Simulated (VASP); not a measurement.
# CuAu (P4/mmm) in VASP: single point with PBE

Aim: the single point of CuAu with PBE.

Program: VASP 6.6.1. These are calculated values, not measurements. Logs are shortened: lines on timing, memory, paths and dates and some standing lists are left out, and cuts for length are marked.

## (1) The cell of the first run

It takes space group P4/mmm (No. 123, tetragonal). Conventional cell: a = 2.811 Å, b = 2.811 Å, c = 3.685 Å, α = 90.00°, β = 90.00°, γ = 90.00°. Cu (site symmetry 4/mmm) has 8 Au at 2.71 Å and 6 Cu at 2.81 to 3.69 Å within 3.7 Å. Within 3.7 Å of Au (site symmetry 4/mmm) lie 8 Cu at 2.71 Å and 6 Au at 2.81 to 3.69 Å.

## (2) Single point, PBE

Input file INCAR:

```
PREC = Accurate
ENCUT = 520
EDIFF = 1E-7
ISMEAR = 0
SIGMA = 0.05
LREAL = F
LASPH = T
NELM = 60
ALGO = Normal
ISIF = 2
LWAVE = F
LCHARG = F
GGA = PE
NBANDS = 18
```

Input file KPOINTS:

```
regular mesh
0
Gamma
  14 14 12
```

Input file POSCAR:

```
CuAu
1.0
    2.8107494600      0.0000000000      0.0000000000
    0.0000000000      2.8107494600      0.0000000000
    0.0000000000      0.0000000000      3.6850000000
Cu Au
1 1
Direct
    0.5000000000      0.5000000000      0.5000000000
    0.0000000000      0.0000000000      0.0000000000
```

Potentials or basis: VASP PAW PBE potentials, release 64 (Cu, Au).

Started as:

```
cat potpaw_PBE.64/Cu/POTCAR potpaw_PBE.64/Au/POTCAR > POTCAR
mpirun -np 1 vasp_std > vasp.out
```

OUTCAR:

```text
PREC = Accurate
   ENCUT = 520
   EDIFF = 1E-7
   ISMEAR = 0
   LREAL = F
   LASPH = T
   NELM = 60
   ISIF = 2
   GGA = PE

 ion  position               nearest neighbor table
   1  0.500  0.500  0.500-   2 2.71   2 2.71   2 2.71   2 2.71   2 2.71   2 2.71   2 2.71   2 2.71

   2  0.000  0.000  0.000-   1 2.71   1 2.71   1 2.71   1 2.71   1 2.71   1 2.71   1 2.71   1 2.71

  LATTYP: Found a simple tetragonal cell.
 ALAT       =     2.8107494600
 C/A-ratio  =     1.3110382311

  Lattice vectors:

 A1 = (   2.8107494600,   0.0000000000,   0.0000000000)
 A2 = (   0.0000000000,   2.8107494600,   0.0000000000)
 A3 = (   0.0000000000,   0.0000000000,   3.6850000000)

Analysis of symmetry for initial positions (statically):
=====================================================================
 Subroutine PRICEL returns:
 Original cell was already a primitive cell.

 Routine SETGRP: Setting up the symmetry group for a
 simple tetragonal supercell.

 Subroutine GETGRP returns: Found 16 space group operations
 (whereof 16 operations were pure point group operations)
 out of a pool of 16 trial point group operations.

The static configuration has the point symmetry D_4h.

Analysis of symmetry for dynamics (positions and initial velocities):
=====================================================================
 Subroutine PRICEL returns:
 Original cell was already a primitive cell.

 Routine SETGRP: Setting up the symmetry group for a
 simple tetragonal supercell.

 Subroutine GETGRP returns: Found 16 space group operations
 (whereof 16 operations were pure point group operations)
 out of a pool of 16 trial point group operations.

The dynamic configuration has the point symmetry D_4h.

 Subroutine INISYM returns: Found 16 space group operations
 (whereof 16 operations are pure point group operations),
 and found     1 'primitive' translations

----------------------------------------------------------------------------------------

                                     Primitive cell

  volume of cell :      29.1127

  direct lattice vectors                    reciprocal lattice vectors
[... 79 lines left out ...]
   ISTART =      0    job   : 0-new  1-cont  2-samecut
   ICHARG =      2    charge: 1-file 2-atom 10-const
   ISPIN  =      1    spin polarized calculation?
   LNONCOLLINEAR =      F non collinear calculations
   LSORBIT =      F    spin-orbit coupling
   LASPH  =      T    aspherical Exc in radial PAW
   ENCUT  =  520.0 eV  38.22 Ry    6.18 a.u.   5.23  5.23  6.85*2*pi/ulx,y,z
   NELM   =     60;   NELMIN=  2; NELMDL= -5     # of ELM steps
   EDIFF  = 0.1E-06   stopping-criterion for ELM
   LREAL  =      F    real-space projection
   EDIFFG = 0.1E-05   stopping-criterion for IOM
   NSW    =      0    number of steps for IOM
   IBRION =     -1    ionic relax: 0-MD 1-quasi-New 2-CG
   NFREE  =      0    steps in history (QN), initial steepest desc. (CG)
   ISIF   =      2    stress and relaxation
   ISYM   =      2    0-nonsym 1-usesym 2-fastsym
   POTIM  = 0.5000    time-step for ionic-motion
   TEBEG  =    0.0;   TEEND  =   0.0 temperature during run
   PSTRESS=    0.0 pullay stress
   NELECT =      22.0000    total number of electrons
   NUPDOWN=      -1.0000    fix difference up-down
   EMIN   =  10.00;   EMAX   =-10.00  energy-range for DOS
   EFERMI =   0.00;   METHOD = LEGACY
   ISMEAR =     0;   SIGMA  =   0.05  broadening in eV -4-tet -1-fermi 0-gaus
   EFERMI_NEDOS =   21; number of points for ismear=-14 and -15
   IALGO  =     38    algorithm
   IMIX   =      4    mixing-type and parameters
     AMIX     =   0.40;   BMIX     =  1.00
     AMIX_MAG =   1.60;   BMIX_MAG =  1.00
  volume/ion in A,a.u.               =      14.56        98.23
  Fermi-wavevector in a.u.,A,eV,Ry     =   1.491152  2.817868 30.253005  2.223533
  Thomas-Fermi vector in A             =   2.603843
   LORBIT       =      0    0 simple, 1 ext, 2 COOP (PROOUT), +10 PAW based schemes
   GGA     = PE    functional components
   LHFCALC =     F    Hartree Fock is set to
   AEXX    =    0.0000 exact exchange contribution
   IVDW    =     0    specifies the selected vdW correction
   LEPSILON=     F    determine dielectric tensor
   LRPA    =     F    only Hartree local field effects (RPA)
 non-spin polarized calculation
 Gauss-broadening in eV      SIGMA  =   0.05
  energy-cutoff  :      520.00
  volume of cell :       29.11
 maximum number of plane-waves:       808
 NGX is ok and might be reduce to    24

 number of electron      22.0000010 magnetization

 Free energy of the ion-electron system (eV)
  ---------------------------------------------------
  ext. energy  EPLUGINS =         0.00000000
  ---------------------------------------------------
  free energy    TOTEN  =        -7.05108684 eV

  energy without entropy =       -7.05027206  energy(sigma->0) =       -7.05067945

 E-fermi :   8.7133     XC(G=0): -12.6639

 val. band max:        8.7052998091   @ k =   0.3571   0.2143   0.5000
 cond. band min:       8.7443834638   @ k =   0.5000   0.2857   0.0833
 fundamental gap:      0.0390836547
 Fermi energy:         8.7132779150

 k-point     1 :       0.0000    0.0000    0.0000
  band No.  band energies     occupation
      1      -1.0368      2.00000
      2       2.1336      2.00000
      3       2.2869      2.00000
      4       4.6724      2.00000
      5       4.6724      2.00000
      6       5.7333      2.00000
[... 481 lines left out ...]
      5       4.0229      2.00000
      6       5.1864      2.00000
[... 10 lines left out ...]
     17      22.5674      0.00000
     18      23.4061      0.00000

 [... further k-points ...]

------------------------ aborting loop because EDIFF is reached ----------------------------------------

  FORCE on cell =-STRESS in cart. coord.  units (eV):
  Direction    XX          YY          ZZ          XY          YZ          ZX
  --------------------------------------------------------------------------------------
  -------------------------------------------------------------------------------------
  Total        0.9470595      0.9470595      0.6816025      0.0000000      0.0000000      0.0000000
  in kB       52.1201997     52.1201997     37.5111177      0.0000000      0.0000000      0.0000000
  external PRESSURE =      47.2505057 kB  Pullay stress =       0.0000000 kB

 VOLUME and BASIS-vectors are now :
 -----------------------------------------------------------------------------
  energy-cutoff  :      520.00
  volume of cell :       29.11
      direct lattice vectors                 reciprocal lattice vectors
     2.810749460  0.000000000  0.000000000     0.355776996  0.000000000  0.000000000
     0.000000000  2.810749460  0.000000000     0.000000000  0.355776996  0.000000000
     0.000000000  0.000000000  3.685000000     0.000000000  0.000000000  0.271370421

 POSITION                                       TOTAL-FORCE (eV/Angst)
 -----------------------------------------------------------------------------------
      1.40537      1.40537      1.84250         0.000000      0.000000      0.000000
      0.00000      0.00000      0.00000         0.000000      0.000000      0.000000
 -----------------------------------------------------------------------------------
    total drift:                                0.000000      0.000000     -0.000000

  FREE ENERGIE OF THE ION-ELECTRON SYSTEM (eV)
  ---------------------------------------------------
  free  energy   TOTEN  =        -7.0510868352 eV

  energy  without entropy=       -7.0502720617  energy(sigma->0) =       -7.05067945
```

OSZICAR:

```text
N       E                     dE             d eps       ncg     rms          rms(c)
DAV:   1     0.128901290021E+03    0.12890E+03   -0.10993E+04  9818   0.174E+03
DAV:   2    -0.281560166773E+01   -0.13172E+03   -0.12342E+03  9246   0.296E+02
DAV:   3    -0.795025422630E+01   -0.51347E+01   -0.49801E+01 10522   0.681E+01
DAV:   4    -0.802483497611E+01   -0.74581E-01   -0.74522E-01 11186   0.684E+00
DAV:   5    -0.802680627710E+01   -0.19713E-02   -0.19712E-02 11798   0.115E+00    0.115E+01
DAV:   6    -0.748771688513E+01    0.53909E+00   -0.67239E+00  9800   0.701E+01    0.544E+00
DAV:   7    -0.712904292642E+01    0.35867E+00   -0.26669E+00 11076   0.749E+01    0.592E+00
DAV:   8    -0.705846161550E+01    0.70581E-01   -0.22762E-01 12456   0.121E+01    0.283E+00
DAV:   9    -0.705150820285E+01    0.69534E-02   -0.14506E-02 13808   0.230E+00    0.149E-01
DAV:  10    -0.705110486102E+01    0.40334E-03   -0.29003E-03 12232   0.995E-01    0.793E-02
DAV:  11    -0.705109102082E+01    0.13840E-04   -0.92549E-05 13818   0.159E-01    0.275E-02
DAV:  12    -0.705108718105E+01    0.38398E-05   -0.11381E-05 13974   0.915E-02    0.616E-03
DAV:  13    -0.705108684656E+01    0.33449E-06   -0.86558E-07 13142   0.126E-02    0.201E-03
DAV:  14    -0.705108683520E+01    0.11360E-07   -0.86258E-08  5158   0.807E-03
   1 F= -.70510868E+01 E0= -.70506794E+01  d E =-.814774E-03
```

stdout:

```text
POSCAR found type information on POSCAR CuAu
 POSCAR found :  2 types and       2 ions
 scaLAPACK will be used
 LDA part: xc-table for (Slater+PW92), standard interpolation
 POSCAR, INCAR and KPOINTS ok, starting setup
 FFT: planning ... GRIDC
 FFT: planning ... GRID_SOFT
 FFT: planning ... GRID
 WAVECAR not read
 entering main loop
```

It took 1.7 min on 1 thread of Intel Xeon Platinum 8275CL at 3.00GHz (Skylake/Cascade Lake), shared host; peak memory 0.26 GiB.

Results:

```yaml
Free_energy: -7.0511 eV
Pressure: 4.7 GPa
Band_gap_on_the_k_mesh: zero (bands 11 and 12 overlap by 7.35 eV)
```

Caveat: the cell stands under pressure; spin-orbit coupling is left out, which moves the levels of the heavy elements.

The gap in the log of VASP goes by the Fermi energy; the results here count the filled bands.